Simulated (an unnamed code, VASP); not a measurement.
**Two plane-wave programs on HgTe**

```
Hg Te
1.0
     2.99252   -3.46693    0.00000
     2.99252    3.46693    0.00000
     0.00000    0.00000    5.79816
Hg Te
2 2
Direct
  0.34305 0.65695 0.75000
  0.65695 0.34305 0.25000
  0.78481 0.21519 0.75000
  0.21519 0.78481 0.25000
```

Alike in both runs: task single point; functional LDA; k mesh 4 × 4 × 4; occupations fermi-dirac, width 0.1 eV; no spin polarisation.

```csv
,VASP,unnamed code
version,VASP 6.6.1,unnamed code
potentials or method,"VASP PAW LDA potentials, release 64 (Hg, Te), cutoff 500 eV","plane waves, PAW"
valence electrons in the cell,36,72
```

The unnamed code gave:

| Item | Value |
| --- | --- |
| pressure (GPa) | -4.8 |
| traceless stress, the component that is largest in VASP (GPa) | 1.12 |
| rms of the force components (eV/Å) | 0.094 |

**Question.** Which values does VASP return?

**Answer.** Pressure (GPa): -4.6; traceless stress, the component that is largest in VASP (GPa): 1.03; rms of the force components (eV/Å): 0.086.

LDA's correlation is that of Perdew and Zunger in VASP and of Perdew and Wang (1992) in the unnamed code. Atom by atom the forces differ by 0.009 eV/Å (rms over components). VASP's potentials hold 36 valence electrons a cell and the unnamed code's 72, so a difference there can come from the potentials and not from the codes.

Spin-orbit coupling is off throughout.
